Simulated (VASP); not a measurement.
A run of VASP 6.6.1 is set up as follows.

The input INCAR:

```
SYSTEM = SiB
ALGO = Normal ; EDIFF = 1E-6
ENCUT = 500 ; GGA = PE
GGA_COMPAT = .FALSE. ; ISIF = 2
ISMEAR = 0 ; LASPH = .TRUE.
LCHARG = .FALSE. ; LREAL = .FALSE.
LWAVE = .FALSE. ; NBANDS = 15
NELM = 120 ; PREC = Accurate
SIGMA = 0.2
```

KPOINTS

```
k-points
0
G
  5 5 7
  0 0 0
```

The input POSCAR:

```
SiB
1.0
    2.3864161904     -4.1236269343      0.0000000000
    2.3864161904      4.1236269343      0.0000000000
    0.0000000000      0.0000000000      2.4261036839
Si B
2 2
Direct
    0.7501239845      0.7501239845      0.0000000000
    0.2498760155      0.2498760155      0.0000000000
    0.0000000000      0.5000000000      0.0000000000
    0.5000000000      0.0000000000      0.0000000000
```

Potentials or basis: VASP PAW PBE potentials, release 64 (Si, B).

Launch:

```console
$ cat potpaw_PBE.64/Si/POTCAR potpaw_PBE.64/B/POTCAR > POTCAR
$ mpirun -np 1 vasp_std > vasp.out
```

(1) What does it give for the largest force?

(2) Predict the band gap on the k mesh.

(3) Predict the pressure.

Results:

(1) 0.012 eV/Å.

(2) zero (bands 7 and 8 overlap by 3.46 eV).

(3) 0.0 GPa.

Caveat: the k points lie up to 0.37 Å⁻¹ apart, too coarse for converged energies and pressures of a metal.

Time and hardware: the PBE single point behind this (4 atoms in its input) took 13 s on one MPI rank of Intel Xeon (Emerald Rapids). The host was shared with other jobs.
